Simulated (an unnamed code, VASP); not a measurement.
**SnO2: VASP beside the unnamed code**

```
CELL_PARAMETERS angstrom
12.99559 0.00000 0.00000
0.00000 6.82894 0.00000
0.00000 0.00000 6.82804
ATOMIC_POSITIONS crystal
Sn 0.00000 0.75000 0.24640
Sn 0.25000 0.25000 0.74640
Sn 0.50000 0.75000 0.24640
Sn 0.75000 0.25000 0.74640
Sn 0.00000 0.25000 0.75360
Sn 0.25000 0.75000 0.25360
Sn 0.50000 0.25000 0.75360
Sn 0.75000 0.75000 0.25360
Sn 0.12500 0.25000 0.25000
Sn 0.62500 0.25000 0.25000
Sn 0.37500 0.75000 0.75000
Sn 0.87500 0.75000 0.75000
Sn 0.37500 0.25000 0.25000
Sn 0.87500 0.25000 0.25000
Sn 0.12500 0.75000 0.75000
Sn 0.62500 0.75000 0.75000
O 0.12636 0.25000 0.94350
O 0.37636 0.75000 0.44350
O 0.62636 0.25000 0.94350
O 0.87636 0.75000 0.44350
O 0.25000 0.44350 0.25406
O 0.75000 0.44350 0.25406
O 0.00000 0.94351 0.75406
O 0.50000 0.94351 0.75406
O 0.12364 0.75000 0.44350
O 0.37364 0.25000 0.94350
O 0.62364 0.75000 0.44350
O 0.87364 0.25000 0.94350
O 0.25000 0.05649 0.25406
O 0.75000 0.05649 0.25406
O 0.00000 0.55649 0.75406
O 0.50000 0.55649 0.75406
O 0.00000 0.44350 0.24594
O 0.50000 0.44350 0.24594
O 0.25000 0.94351 0.74594
O 0.75000 0.94351 0.74594
O 0.00000 0.05649 0.24594
O 0.50000 0.05649 0.24594
O 0.25000 0.55649 0.74594
O 0.75000 0.55649 0.74594
O 0.12636 0.75000 0.05650
O 0.37636 0.25000 0.55650
O 0.62636 0.75000 0.05650
O 0.87636 0.25000 0.55650
O 0.12364 0.25000 0.55650
O 0.37364 0.75000 0.05650
O 0.62364 0.25000 0.55650
O 0.87364 0.75000 0.05650
```

Alike in both runs: task single point; functional PBE; k mesh 1 × 2 × 2; occupations gaussian, width 0.05 eV; no spin polarisation.

|  | VASP | unnamed code |
| --- | --- | --- |
| version | VASP 6.6.1 | unnamed code |
| potentials or method | VASP PAW PBE potentials, release 64 (Sn_d, O) | scalar-relativistic, plane waves, PAW |
| plane-wave cutoff (eV) | 520 | 420 |
| valence electrons in the cell | 416 | 416 |

|  | VASP | unnamed code | unnamed code less VASP |
| --- | --- | --- | --- |
| gap on the k mesh at the Fermi level (eV) | 0.61 | 0.62 | +0.012 |
| rms of the force components (eV/Å) | 0.018 | 0.024 | +0.0064 |

Atom by atom the forces differ by 0.009 eV/Å (rms over components).

The k mesh is coarse, so the values compare programs but aren't converged.

Run times:

|  | VASP | unnamed code |
| --- | --- | --- |
| wall time | not given | 23 s |
| run on | 1 core | 4 threads |
| processor | virtual AMD Turin | Arm Neoverse N1 |
| launch command | `mpirun -np 1 vasp_std > vasp.out` | `dft run input.yaml --threads 4 --pin off --max-ram 10240MiB --backend cpu --events-out ev --progress --plain --runs-dir out` |

Each run was timed once on a shared host, so it is rough. A time includes anything else that the run computed. The unnamed code was a development build.
